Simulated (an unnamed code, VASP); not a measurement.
## ZrH: VASP beside the unnamed code

```xyz
4
Lattice="3.1903 0.0000 0.0000 0.0000 3.1903 0.0000 0.0000 0.0000 5.0903" Properties=species:S:1:pos:R:3 pbc="T T T"
Zr    0.0000    1.5951    0.0000
Zr    1.5951    0.0000    2.5452
H     0.0000    0.0000    3.8177
H     0.0000    0.0000    1.2726
```

Change from the starting cell: strain along c alone, the other axes held, atoms relaxed: +2.0 %.

Alike in both runs: task single point; functional PBEsol; k mesh 16 × 16 × 10; occupations gaussian, width 0.1 eV; no spin polarisation.

|  | VASP | unnamed code |
| --- | --- | --- |
| version | VASP 6.6.1 | unnamed code |
| potentials or method | VASP PAW PBE potentials, release 64 (Zr_sv, H) | scalar-relativistic, plane waves, PAW |
| plane-wave cutoff (eV) | 520 | 420 |
| valence electrons in the cell | 26 | 26 |

VASP gave:

```
gap on the k mesh at the Fermi level (eV)                     : none
pressure (GPa)                                                : -2.4
traceless stress, the component that is largest in VASP (GPa) : -1.33
```

Which values does the unnamed code return?

gap on the k mesh at the Fermi level (eV): none; pressure (GPa): -2.5; traceless stress, the component that is largest in VASP (GPa): -1.33.

VASP's potentials were made for PBE, not for PBEsol. A gap of «none» marks a metal or a gap that the smearing closes.

How long it took:

|  | VASP | unnamed code |
| --- | --- | --- |
| wall time | not given | 9.6 s |
| run on | 1 core | 1 thread |
| processor | virtual AMD Turin | Intel Xeon Platinum 8259CL (Skylake/Cascade Lake) |
| launch command | `mpirun -np 1 vasp_std > vasp.out` | `dft run input.yaml --threads 1 --pin off --max-ram 2560MiB --backend cpu --events-out ev --progress --plain --runs-dir out` |

Each run was timed once on a host shared with other jobs, which can slow it. A run may also have computed things that aren't shown. The unnamed code was a development build. These times show the scale of the cost.
